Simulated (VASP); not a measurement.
# KCSO (R3m) in VASP: single point with PBE

Aim: the single point of KCSO with PBE.

All numbers are computed with VASP 6.6.1; they aren't measurements. Logs are shortened: lines on timing, memory, paths and dates and some standing lists are left out, and cuts for length are marked.

### 1 The cell of the first run

It takes space group R3m (No. 160, trigonal). Conventional cell: a = 4.328 Å, b = 4.328 Å, c = 18.276 Å, α = 90.00°, β = 90.00°, γ = 120.00°. K (site symmetry 3m) has 3 O at 2.96 Å and 3 S at 3.01 Å and 6 C at 3.87 to 4.01 Å within 4.1 Å. O (site symmetry 3m) has 1 C at 1.37 Å within 1.8 Å. Within 1.8 Å of C (site symmetry 3m) lie 1 O at 1.37 Å and 1 S at 1.46 Å. Within 2.0 Å of S (site symmetry 3m) lie 1 C at 1.46 Å.

### 2 Single point, PBE

File INCAR:

```
SYSTEM = KCSO
PREC     = Accurate       ! precision mode
ENCUT    = 600            ! plane-wave cutoff, eV
EDIFF    = 1E-6           ! SCF threshold, eV
ISMEAR   = -1             ! smearing method
SIGMA    = 0.1            ! smearing width, eV
LREAL    = .False.        ! projectors in reciprocal space
LASPH    = .True.         ! aspherical terms in the spheres
NELM     = 120            ! most SCF steps
ALGO     = Normal         ! electronic algorithm
ISIF     = 2              ! what is computed and relaxed
LWAVE    = .False.        ! write WAVECAR
LCHARG   = .False.        ! write CHGCAR
GGA      = PE             ! functional
NBANDS   = 20             ! bands
GGA_COMPAT= .False.
```

File KPOINTS:

```
Automatic mesh
0
Gamma
  9 9 9
  0 0 0
```

File POSCAR:

```
KCSO
1.0
    1.4221290000     -4.0872380000      0.0000000000
    0.0000000000      2.2910270000     -3.6713980000
    5.1623610000      4.0872380000      0.0000000000
K O C S
1 1 1 1
Direct
    0.5000000000      0.5000000000      0.5000000000
    0.9200000000      0.0800000000      0.7600000000
    0.9950000000      0.0050000000      0.9850000000
    0.0750000000      0.9250000000      0.2250000000
```

Potentials or basis: VASP PAW PBE potentials, release 64 (K_sv, O, C, S).

On the command line:

```bash
> cat potpaw_PBE.64/K_sv/POTCAR potpaw_PBE.64/O/POTCAR potpaw_PBE.64/C/POTCAR potpaw_PBE.64/S/POTCAR > POTCAR
> mpirun -np 1 vasp_std > vasp.out
```

OUTCAR:

```text
SYSTEM = KCSO
   PREC = Accurate
   ENCUT = 600
   EDIFF = 1E-6
   ISMEAR = -1
   LREAL = .False.
   LASPH = .True.
   NELM = 120
   ISIF = 2
   GGA = PE

 ion  position               nearest neighbor table
   1  0.500  0.500  0.500-   4 3.01   4 3.01   4 3.01
   2  0.920  0.080  0.760-   3 1.37
   3  0.995  0.005  0.985-   2 1.37   4 1.46
   4  0.075  0.925  0.225-   3 1.46   1 3.01   1 3.01   1 3.01

  LATTYP: Found a trigonal (rhomboedric) cell.
 ALAT       =     6.5844899822
 COS(alpha) =     0.7840183543

  Lattice vectors:

 A1 = (   5.1623610000,   1.7962110000,   3.6713980000)
 A2 = (   6.5844900000,   0.0000000000,   0.0000000000)
 A3 = (   5.1623610000,   4.0872380000,   0.0000000000)

Analysis of symmetry for initial positions (statically):
=====================================================================
 Subroutine PRICEL returns:
 Original cell was already a primitive cell.

 Routine SETGRP: Setting up the symmetry group for a
 trigonal (rhombohedral) supercell.

 Subroutine GETGRP returns: Found  6 space group operations
 (whereof  6 operations were pure point group operations)
 out of a pool of 12 trial point group operations.

The static configuration has the point symmetry C_3v.

Analysis of symmetry for dynamics (positions and initial velocities):
=====================================================================
 Subroutine PRICEL returns:
 Original cell was already a primitive cell.

 Routine SETGRP: Setting up the symmetry group for a
 trigonal (rhombohedral) supercell.

 Subroutine GETGRP returns: Found  6 space group operations
 (whereof  6 operations were pure point group operations)
 out of a pool of 12 trial point group operations.

The dynamic configuration has the point symmetry C_3v.

 Subroutine INISYM returns: Found  6 space group operations
 (whereof  6 operations are pure point group operations),
 and found     1 'primitive' translations

----------------------------------------------------------------------------------------

                                     Primitive cell

  volume of cell :      98.8060

  direct lattice vectors                    reciprocal lattice vectors
     1.422129000 -4.087238000  0.000000000     0.151872051 -0.191821067 -0.119700246
     0.000000000  2.291027000 -3.671398000     0.000000000  0.000000000 -0.272375809
     5.162361000  4.087238000  0.000000000     0.151872051  0.052842934  0.032975065

  length of vectors
     4.327581930  4.327582234  6.584488254     0.272375825  0.272375809  0.164148867

  position of ions in fractional coordinates (direct lattice)
     0.500000000  0.500000000  0.500000000
     0.920000000  0.080000000  0.760000000
     0.995000000  0.005000000  0.985000000
     0.075000000  0.925000000  0.225000000

  ion indices of the primitive-cell ions
   primitive index   ion index
                 1           1
                 2           2
                 3           3
                 4           4

----------------------------------------------------------------------------------------

 KPOINTS: Automatic mesh

Automatic generation of k-mesh.
 Grid dimensions read from file:
 generate k-points for:    9    9    9

 Generating k-lattice:

  Cartesian coordinates                     Fractional coordinates (reciprocal lattice)
     0.016874672 -0.021313452 -0.013300027     0.111111111  0.000000000  0.000000000
     0.000000000  0.000000000 -0.030263979     0.000000000  0.111111111  0.000000000
     0.016874672  0.005871437  0.003663896     0.000000000  0.000000000  0.111111111

  Length of vectors
     0.030263981  0.030263979  0.018238763

  Shift w.r.t. Gamma in fractional coordinates (k-lattice)
     0.000000000  0.000000000  0.000000000

 Subroutine IBZKPT returns following result:
 ===========================================

 Found     85 irreducible k-points:

 Following reciprocal coordinates:
            Coordinates               Weight
  0.000000  0.000000  0.000000      1.000000
  0.111111  0.000000 -0.000000      6.000000
  0.222222 -0.000000 -0.000000      6.000000
  0.333333  0.000000  0.000000      6.000000
  0.444444 -0.000000 -0.000000      6.000000
  0.111111  0.111111 -0.000000      6.000000
[... 16 lines left out ...]
 -0.333333  0.333333  0.000000      6.000000
  0.444444  0.444444 -0.000000      6.000000
 [... further k-points ...]
   k-points           NKPTS =     85   k-points in BZ     NKDIM =     85   number of bands    NBANDS=     20
   number of dos      NEDOS =    301   number of ions     NIONS =      4
   total plane-waves  NPLWV =  69984
   dimension x,y,z NGX =    36 NGY =   36 NGZ =   54
   dimension x,y,z NGXF=    72 NGYF=   72 NGZF=  108
   ions per type =               1   1   1   1
   NGX,Y,Z   is equivalent  to a cutoff of  13.83, 13.83, 13.63 a.u.
   NGXF,Y,Z  is equivalent  to a cutoff of  27.66, 27.66, 27.27 a.u.
 SYSTEM =  KCSO
   PREC   = accura    normal or accurate (medium, high low for compatibility)
   ISTART =      0    job   : 0-new  1-cont  2-samecut
   ICHARG =      2    charge: 1-file 2-atom 10-const
   ISPIN  =      1    spin polarized calculation?
   LNONCOLLINEAR =      F non collinear calculations
   LSORBIT =      F    spin-orbit coupling
   LASPH  =      T    aspherical Exc in radial PAW
   ENCUT  =  600.0 eV  44.10 Ry    6.64 a.u.   8.64  8.64 13.15*2*pi/ulx,y,z
   NELM   =    120;   NELMIN=  2; NELMDL= -5     # of ELM steps
   EDIFF  = 0.1E-05   stopping-criterion for ELM
   LREAL  =      F    real-space projection
   EDIFFG = 0.1E-04   stopping-criterion for IOM
   NSW    =      0    number of steps for IOM
   IBRION =     -1    ionic relax: 0-MD 1-quasi-New 2-CG
   NFREE  =      0    steps in history (QN), initial steepest desc. (CG)
   ISIF   =      2    stress and relaxation
   ISYM   =      2    0-nonsym 1-usesym 2-fastsym
   POTIM  = 0.5000    time-step for ionic-motion
   TEBEG  =    0.0;   TEEND  =   0.0 temperature during run
   PSTRESS=    0.0 pullay stress
   NELECT =      25.0000    total number of electrons
   NUPDOWN=      -1.0000    fix difference up-down
   EMIN   =  10.00;   EMAX   =-10.00  energy-range for DOS
   EFERMI =   0.00;   METHOD = LEGACY
   ISMEAR =    -1;   SIGMA  =   0.10  broadening in eV -4-tet -1-fermi 0-gaus
   EFERMI_NEDOS =   21; number of points for ismear=-14 and -15
   IALGO  =     38    algorithm
   IMIX   =      4    mixing-type and parameters
     AMIX     =   0.40;   BMIX     =  1.00
     AMIX_MAG =   1.60;   BMIX_MAG =  1.00
  volume/ion in A,a.u.               =      24.70       166.69
  Fermi-wavevector in a.u.,A,eV,Ry     =   1.035445  1.956707 14.587433  1.072146
  Thomas-Fermi vector in A             =   2.169788
   LORBIT       =      0    0 simple, 1 ext, 2 COOP (PROOUT), +10 PAW based schemes
   GGA     = PE    functional components
   LHFCALC =     F    Hartree Fock is set to
   AEXX    =    0.0000 exact exchange contribution
   IVDW    =     0    specifies the selected vdW correction
   LEPSILON=     F    determine dielectric tensor
   LRPA    =     F    only Hartree local field effects (RPA)
 non-spin polarized calculation
  energy-cutoff  :      600.00
  volume of cell :       98.81
 maximum number of plane-waves:      3330
   NGX = 17   NGY = 17   NGZ = 27

 number of electron      24.9999999 magnetization

 Free energy of the ion-electron system (eV)
  ---------------------------------------------------
  ext. energy  EPLUGINS =         0.00000000
  ---------------------------------------------------
  free energy    TOTEN  =       -19.93211515 eV

  energy without entropy =      -19.80143943  energy(sigma->0) =      -19.86677729

 E-fermi :   2.5545     XC(G=0):  -7.2688

 val. band max:        2.5536972334   @ k =  -0.3333   0.1111   0.0000
 cond. band min:       2.5585850738   @ k =   0.3333  -0.4444   0.2222
 fundamental gap:      0.0048878403
 Fermi energy:         2.5544612754

 k-point     1 :       0.0000    0.0000    0.0000
  band No.  band energies     occupation
      1     -29.4088      2.00000
      2     -19.7139      2.00000
      3     -15.8192      2.00000
      4     -12.8930      2.00000
      5     -12.8930      2.00000
      6     -12.8771      2.00000
[... 12 lines left out ...]
     19       6.8626      0.00000
     20       8.3863      0.00000

 k-point     2 :       0.1111    0.0000   -0.0000
  band No.  band energies     occupation
      1     -29.4076      2.00000
      2     -19.7125      2.00000
      3     -15.8110      2.00000
      4     -12.9126      2.00000
      5     -12.8974      2.00000
      6     -12.8811      2.00000
[... 12 lines left out ...]
     19       7.4333      0.00000
     20       8.3122      0.00000

 k-point     3 :       0.2222   -0.0000   -0.0000
  band No.  band energies     occupation
      1     -29.4044      2.00000
      2     -19.7091      2.00000
      3     -15.7899      2.00000
      4     -12.9609      2.00000
      5     -12.9086      2.00000
      6     -12.8920      2.00000
[... 12 lines left out ...]
     19       7.9282      0.00000
     20       8.2984      0.00000

 k-point     4 :       0.3333    0.0000    0.0000
  band No.  band energies     occupation
      1     -29.4008      2.00000
      2     -19.7051      2.00000
      3     -15.7658      2.00000
      4     -13.0139      2.00000
      5     -12.9212      2.00000
      6     -12.9047      2.00000
[... 429 lines left out ...]
 k-point    23 :      -0.3333    0.3333    0.0000
  band No.  band energies     occupation
      1     -29.4008      2.00000
      2     -19.7037      2.00000
      3     -15.7802      2.00000
      4     -12.9894      2.00000
      5     -12.9220      2.00000
      6     -12.9019      2.00000
[... 12 lines left out ...]
     19       8.1786      0.00000
     20       8.2055      0.00000

 k-point    24 :       0.4444    0.4444   -0.0000
  band No.  band energies     occupation
      1     -29.3978      2.00000
      2     -19.6992      2.00000
      3     -15.7708      2.00000
      4     -13.0018      2.00000
      5     -12.9437      2.00000
      6     -12.9108      2.00000
[... 12 lines left out ...]
     19       8.1788      0.00000
     20       8.7530      0.00000

 [... further k-points ...]

------------------------ aborting loop because EDIFF is reached ----------------------------------------

  FORCE on cell =-STRESS in cart. coord.  units (eV):
  Direction    XX          YY          ZZ          XY          YZ          ZX
  --------------------------------------------------------------------------------------
  -------------------------------------------------------------------------------------
  Total        2.5195461      1.0108049      0.8839152      0.5972637      0.1296808      0.3727053
  in kB       40.8553902     16.3905830     14.3330179      9.6848558      2.1028234      6.0435571
  external PRESSURE =      23.8596637 kB  Pullay stress =       0.0000000 kB

 VOLUME and BASIS-vectors are now :
 -----------------------------------------------------------------------------
  energy-cutoff  :      600.00
  volume of cell :       98.81
      direct lattice vectors                 reciprocal lattice vectors
     1.422129000 -4.087238000  0.000000000     0.151872051 -0.191821067 -0.119700246
     0.000000000  2.291027000 -3.671398000     0.000000000  0.000000000 -0.272375809
     5.162361000  4.087238000  0.000000000     0.151872051  0.052842934  0.032975065

 POSITION                                       TOTAL-FORCE (eV/Angst)
 -----------------------------------------------------------------------------------
      3.29224      1.14551     -1.83570         0.914869      0.318323      0.198640
      5.23175     -0.47068     -0.29371         4.878694      1.697509      1.059282
      6.49994     -0.02942     -0.01836       -11.474351     -3.992425     -2.491359
      1.26819      2.73229     -3.39604         5.680788      1.976593      1.233436
 -----------------------------------------------------------------------------------
    total drift:                               -0.000315     -0.000120     -0.000061

  FREE ENERGIE OF THE ION-ELECTRON SYSTEM (eV)
  ---------------------------------------------------
  free  energy   TOTEN  =       -19.9321151469 eV

  energy  without entropy=      -19.8014394338  energy(sigma->0) =      -19.86677729
```

Wall time 3.5 min (1 thread of Intel Xeon 8481C, shared host); peak memory 0.4 GiB.

What came out:

```yaml
Free_energy: -19.9321 eV
Pressure: 2.4 GPa
Largest_force: 12.402 eV/Å
Band_gap_on_the_k_mesh: zero (an odd number of electrons rules out a gap without spin polarisation)
```

Forces in eV/Å, atoms in the order of the input:
```
K     0.915   0.318   0.199
O     4.879   1.698   1.059
C   -11.474  -3.992  -2.491
S     5.681   1.977   1.233
```

Levels at points of the mesh, in eV from the Fermi level:
```tsv
k point	band 10	band 11	band 12	band 13	band 14	band 15
(0.00, 0.00, 0.00)	-7.01	-4.73	-4.73	0.19	0.70	0.70
```

Caveat: an odd number of electrons without spin polarisation forces a metal; a magnetic or distorted state may lie lower.
